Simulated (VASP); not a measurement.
# BaZrO3 (Pm-3m) in VASP: settings compared

Aim: see how the results for BaZrO3 move with the level of theory and the settings. Levels: LDA, r2SCANh. Tasks: single point.

Everything below comes from runs of VASP 6.6.1. Logs are shortened: lines on timing, memory, paths and dates and some standing lists are left out, and cuts for length are marked.

**1. The cell of the first run**

The structure is cubic, space group Pm-3m (No. 221). The conventional cell has a = 4.147 Å, b = 4.147 Å, c = 4.147 Å, α = 90.00°, β = 90.00°, γ = 90.00°. Within 3.9 Å of Ba (site symmetry m-3m) lie 12 O at 2.93 Å and 8 Zr at 3.59 Å. Within 2.7 Å of Zr (site symmetry m-3m) lie 6 O at 2.07 Å. O (site symmetry 4/mmm) has 2 Zr at 2.07 Å within 2.7 Å.

**2. Single point, LDA**

File INCAR:

```
SYSTEM = BaZrO3
  PREC = Accurate
  ENCUT = 1340
  EDIFF = 1E-6
  ISMEAR = -1
  SIGMA = 0.02
  LREAL = .FALSE.
  LASPH = .TRUE.
  NELM = 120
  ALGO = Normal
  ISIF = 2
  LWAVE = .FALSE.
  LCHARG = .TRUE.
  LELF = .TRUE.
  LVHAR = .TRUE.
  NBANDS = 28
  GGA_COMPAT = .FALSE.
```

File KPOINTS:

```
Automatic mesh
0
G
  6 6 6
  0 0 0
```

File POSCAR:

```
BaZrO3
1.0
    4.1473696327      0.0000000000      0.0000000000
    0.0000000000      4.1473696327      0.0000000000
    0.0000000000      0.0000000000      4.1473696327
Ba Zr O
1 1 3
Direct
    0.0000000000      0.0000000000      0.0000000000
    0.5000000000      0.5000000000      0.5000000000
    0.0000000000      0.5000000000      0.5000000000
    0.5000000000      0.0000000000      0.5000000000
    0.5000000000      0.5000000000      0.0000000000
```

Potentials or basis: VASP PAW LDA potentials, release 64 (Ba_sv, Zr_sv, O_h).

Command:

```sh
$ cat potpaw_LDA.64/Ba_sv/POTCAR potpaw_LDA.64/Zr_sv/POTCAR potpaw_LDA.64/O_h/POTCAR > POTCAR
$ mpirun -np 1 vasp_std > vasp.out
```

OUTCAR:

```text
SYSTEM = BaZrO3
   PREC = Accurate
   ENCUT = 1340
   EDIFF = 1E-6
   ISMEAR = -1
   LREAL = .FALSE.
   LASPH = .TRUE.
   NELM = 120
   ISIF = 2

 ion  position               nearest neighbor table
   1  0.000  0.000  0.000-   3 2.93   4 2.93   5 2.93   3 2.93   4 2.93   3 2.93   5 2.93   3 2.93
                             4 2.93   5 2.93   4 2.93   5 2.93   2 3.59   2 3.59   2 3.59   2 3.59
   2  0.500  0.500  0.500-   3 2.07   4 2.07   5 2.07   5 2.07   4 2.07   3 2.07   1 3.59   1 3.59
                             1 3.59   1 3.59   1 3.59   1 3.59   1 3.59   1 3.59
   3  0.000  0.500  0.500-   2 2.07   2 2.07   1 2.93   1 2.93   1 2.93   1 2.93
   4  0.500  0.000  0.500-   2 2.07   2 2.07   1 2.93   1 2.93   1 2.93   1 2.93
   5  0.500  0.500  0.000-   2 2.07   2 2.07   1 2.93   1 2.93   1 2.93   1 2.93

  LATTYP: Found a simple cubic cell.
 ALAT       =     4.1473696327

  Lattice vectors:

 A1 = (   4.1473696327,   0.0000000000,   0.0000000000)
 A2 = (   0.0000000000,   4.1473696327,   0.0000000000)
 A3 = (   0.0000000000,   0.0000000000,   4.1473696327)

Analysis of symmetry for initial positions (statically):
=====================================================================
 Subroutine PRICEL returns:
 Original cell was already a primitive cell.

 Routine SETGRP: Setting up the symmetry group for a
 simple cubic supercell.

 Subroutine GETGRP returns: Found 48 space group operations
 (whereof 48 operations were pure point group operations)
 out of a pool of 48 trial point group operations.

The static configuration has the point symmetry O_h .

Analysis of symmetry for dynamics (positions and initial velocities):
=====================================================================
 Subroutine PRICEL returns:
 Original cell was already a primitive cell.

 Routine SETGRP: Setting up the symmetry group for a
 simple cubic supercell.

 Subroutine GETGRP returns: Found 48 space group operations
 (whereof 48 operations were pure point group operations)
 out of a pool of 48 trial point group operations.

The dynamic configuration has the point symmetry O_h .

 Subroutine INISYM returns: Found 48 space group operations
 (whereof 48 operations are pure point group operations),
 and found     1 'primitive' translations

----------------------------------------------------------------------------------------

                                     Primitive cell

  volume of cell :      71.3376

  direct lattice vectors                    reciprocal lattice vectors
     4.147369633  0.000000000  0.000000000     0.241116681  0.000000000  0.000000000
     0.000000000  4.147369633  0.000000000     0.000000000  0.241116681  0.000000000
     0.000000000  0.000000000  4.147369633     0.000000000  0.000000000  0.241116681

  length of vectors
     4.147369633  4.147369633  4.147369633     0.241116681  0.241116681  0.241116681

  position of ions in fractional coordinates (direct lattice)
     0.000000000  0.000000000  0.000000000
     0.500000000  0.500000000  0.500000000
     0.000000000  0.500000000  0.500000000
     0.500000000  0.000000000  0.500000000
     0.500000000  0.500000000  0.000000000

  ion indices of the primitive-cell ions
   primitive index   ion index
                 1           1
                 2           2
                 3           3
                 4           4
                 5           5

----------------------------------------------------------------------------------------

 KPOINTS: Automatic mesh

Automatic generation of k-mesh.
 Grid dimensions read from file:
 generate k-points for:    6    6    6

 Generating k-lattice:

  Cartesian coordinates                     Fractional coordinates (reciprocal lattice)
     0.040186113  0.000000000  0.000000000     0.166666667  0.000000000  0.000000000
     0.000000000  0.040186113  0.000000000     0.000000000  0.166666667  0.000000000
     0.000000000  0.000000000  0.040186113     0.000000000  0.000000000  0.166666667

  Length of vectors
     0.040186113  0.040186113  0.040186113

  Shift w.r.t. Gamma in fractional coordinates (k-lattice)
     0.000000000  0.000000000  0.000000000

 Subroutine IBZKPT returns following result:
 ===========================================

 Found     20 irreducible k-points:

 Following reciprocal coordinates:
            Coordinates               Weight
  0.000000  0.000000  0.000000      1.000000
  0.166667  0.000000  0.000000      6.000000
  0.333333  0.000000  0.000000      6.000000
  0.500000  0.000000  0.000000      3.000000
  0.166667  0.166667  0.000000     12.000000
  0.333333  0.166667  0.000000     24.000000
[... 12 lines left out ...]
  0.500000  0.500000  0.333333      6.000000
  0.500000  0.500000  0.500000      1.000000
   k-points           NKPTS =     20   k-points in BZ     NKDIM =     20   number of bands    NBANDS=     28
   number of dos      NEDOS =    301   number of ions     NIONS =      5
   total plane-waves  NPLWV = 125000
   dimension x,y,z NGX =    50 NGY =   50 NGZ =   50
   dimension x,y,z NGXF=   100 NGYF=  100 NGZF=  100
   ions per type =               1   1   3
   NGX,Y,Z   is equivalent  to a cutoff of  20.04, 20.04, 20.04 a.u.
   NGXF,Y,Z  is equivalent  to a cutoff of  40.08, 40.08, 40.08 a.u.
 SYSTEM =  BaZrO3
   PREC   = accura    normal or accurate (medium, high low for compatibility)
   ISTART =      0    job   : 0-new  1-cont  2-samecut
   ICHARG =      2    charge: 1-file 2-atom 10-const
   ISPIN  =      1    spin polarized calculation?
   LNONCOLLINEAR =      F non collinear calculations
   LSORBIT =      F    spin-orbit coupling
   LASPH  =      T    aspherical Exc in radial PAW
   ENCUT  = 1340.0 eV  98.49 Ry    9.92 a.u.  12.38 12.38 12.38*2*pi/ulx,y,z
   NELM   =    120;   NELMIN=  2; NELMDL= -5     # of ELM steps
   EDIFF  = 0.1E-05   stopping-criterion for ELM
   LREAL  =      F    real-space projection
   EDIFFG = 0.1E-04   stopping-criterion for IOM
   NSW    =      0    number of steps for IOM
   IBRION =     -1    ionic relax: 0-MD 1-quasi-New 2-CG
   NFREE  =      0    steps in history (QN), initial steepest desc. (CG)
   ISIF   =      2    stress and relaxation
   ISYM   =      2    0-nonsym 1-usesym 2-fastsym
   POTIM  = 0.5000    time-step for ionic-motion
   TEBEG  =    0.0;   TEEND  =   0.0 temperature during run
   PSTRESS=    0.0 pullay stress
   NELECT =      40.0000    total number of electrons
   NUPDOWN=      -1.0000    fix difference up-down
   EMIN   =  10.00;   EMAX   =-10.00  energy-range for DOS
   EFERMI =   0.00;   METHOD = LEGACY
   ISMEAR =    -1;   SIGMA  =   0.02  broadening in eV -4-tet -1-fermi 0-gaus
   EFERMI_NEDOS =   21; number of points for ismear=-14 and -15
   IALGO  =     38    algorithm
   IMIX   =      4    mixing-type and parameters
     AMIX     =   0.40;   BMIX     =  1.00
     AMIX_MAG =   1.60;   BMIX_MAG =  1.00
  volume/ion in A,a.u.               =      14.27        96.28
  Fermi-wavevector in a.u.,A,eV,Ry     =   1.349964  2.551061 24.795284  1.822402
  Thomas-Fermi vector in A             =   2.477507
   LORBIT       =      0    0 simple, 1 ext, 2 COOP (PROOUT), +10 PAW based schemes
   GGA     = CA    functional components
   LHFCALC =     F    Hartree Fock is set to
   AEXX    =    0.0000 exact exchange contribution
   IVDW    =     0    specifies the selected vdW correction
   LEPSILON=     F    determine dielectric tensor
   LRPA    =     F    only Hartree local field effects (RPA)
 non-spin polarized calculation
  energy-cutoff  :     1340.00
  volume of cell :       71.34
 maximum number of plane-waves:      8025
 NGX is ok and might be reduce to    50
   NGX = 25   NGY = 25   NGZ = 25

 number of electron      39.9999996 magnetization

 Free energy of the ion-electron system (eV)
  ---------------------------------------------------
  ext. energy  EPLUGINS =         0.00000000
  ---------------------------------------------------
  free energy    TOTEN  =       -45.76451973 eV

  energy without entropy =      -45.76451973  energy(sigma->0) =      -45.76451973

 E-fermi :   4.4824     XC(G=0): -11.3986

 val. band max:        4.0262710361   @ k =   0.5000   0.5000   0.5000
 cond. band min:       7.1646564055   @ k =   0.0000   0.0000   0.0000
 fundamental gap:      3.1383853694
 Fermi energy:         4.4823630247

 k-point     1 :       0.0000    0.0000    0.0000
  band No.  band energies     occupation
      1     -42.4370      2.00000
      2     -21.0129      2.00000
      3     -20.8217      2.00000
      4     -20.8217      2.00000
      5     -20.8217      2.00000
      6     -12.0781      2.00000
[... 20 lines left out ...]
     27      11.8679      0.00000
     28      11.8679      0.00000

 k-point     2 :       0.1667    0.0000    0.0000
  band No.  band energies     occupation
      1     -42.4360      2.00000
      2     -21.0931      2.00000
      3     -20.8195      2.00000
      4     -20.8195      2.00000
      5     -20.7965      2.00000
      6     -12.0996      2.00000
[... 20 lines left out ...]
     27      11.8702      0.00000
     28      12.3946      0.00000

 k-point     3 :       0.3333    0.0000    0.0000
  band No.  band energies     occupation
      1     -42.4340      2.00000
      2     -21.2364      2.00000
      3     -20.8151      2.00000
      4     -20.8151      2.00000
      5     -20.7562      2.00000
      6     -12.2383      2.00000
[... 20 lines left out ...]
     27      11.8697      0.00000
     28      12.0793      0.00000

 k-point     4 :       0.5000    0.0000    0.0000
  band No.  band energies     occupation
      1     -42.4329      2.00000
      2     -21.3033      2.00000
      3     -20.8129      2.00000
      4     -20.8129      2.00000
      5     -20.7376      2.00000
      6     -12.3132      2.00000
[... 454 lines left out ...]
     27      12.4400      0.00000
     28      13.1770      0.00000

 k-point    19 :       0.5000    0.5000    0.3333
  band No.  band energies     occupation
      1     -42.4259      2.00000
      2     -21.0932      2.00000
      3     -21.0932      2.00000
      4     -21.0221      2.00000
      5     -20.8656      2.00000
      6     -11.0469      2.00000
[... 20 lines left out ...]
     27      12.7202      0.00000
     28      13.5482      0.00000

 k-point    20 :       0.5000    0.5000    0.5000
  band No.  band energies     occupation
      1     -42.4249      2.00000
      2     -21.0900      2.00000
      3     -21.0900      2.00000
      4     -21.0900      2.00000
      5     -20.8546      2.00000
      6     -10.7187      2.00000
[... 20 lines left out ...]
     27      13.4152      0.00000
     28      13.4152      0.00000

------------------------ aborting loop because EDIFF is reached ----------------------------------------

  FORCE on cell =-STRESS in cart. coord.  units (eV):
  Direction    XX          YY          ZZ          XY          YZ          ZX
  --------------------------------------------------------------------------------------
  -------------------------------------------------------------------------------------
  Total        0.6022916      0.6022916      0.6022916      0.0000000     -0.0000000      0.0000000
  in kB       13.5269276     13.5269276     13.5269276      0.0000000     -0.0000000      0.0000000
  external PRESSURE =      13.5269276 kB  Pullay stress =       0.0000000 kB

 VOLUME and BASIS-vectors are now :
 -----------------------------------------------------------------------------
  energy-cutoff  :     1340.00
  volume of cell :       71.34
      direct lattice vectors                 reciprocal lattice vectors
     4.147369633  0.000000000  0.000000000     0.241116681  0.000000000  0.000000000
     0.000000000  4.147369633  0.000000000     0.000000000  0.241116681  0.000000000
     0.000000000  0.000000000  4.147369633     0.000000000  0.000000000  0.241116681

 POSITION                                       TOTAL-FORCE (eV/Angst)
 -----------------------------------------------------------------------------------
      0.00000      0.00000      0.00000         0.000000      0.000000      0.000000
      2.07368      2.07368      2.07368         0.000000      0.000000      0.000000
      0.00000      2.07368      2.07368         0.000000      0.000000      0.000000
      2.07368      0.00000      2.07368         0.000000      0.000000      0.000000
      2.07368      2.07368      0.00000         0.000000      0.000000      0.000000
 -----------------------------------------------------------------------------------
    total drift:                                0.000000     -0.000000      0.000000

  FREE ENERGIE OF THE ION-ELECTRON SYSTEM (eV)
  ---------------------------------------------------
  free  energy   TOTEN  =       -45.7645197349 eV

  energy  without entropy=      -45.7645197349  energy(sigma->0) =      -45.76451973
```

It took 2.4 min on 1 thread of Intel Xeon Platinum 8375C at 2.90GHz (Ice Lake), shared host; peak memory 0.4 GiB.

What came out:

```yaml
Free_energy: -45.7645 eV
Pressure: 1.4 GPa
Band_gap_on_the_k_mesh: 3.14 eV (least direct gap 3.31 eV)
```

Caveat: spin-orbit coupling is left out, which moves the levels of the heavy elements.

(Continued in part 2 of 2.)
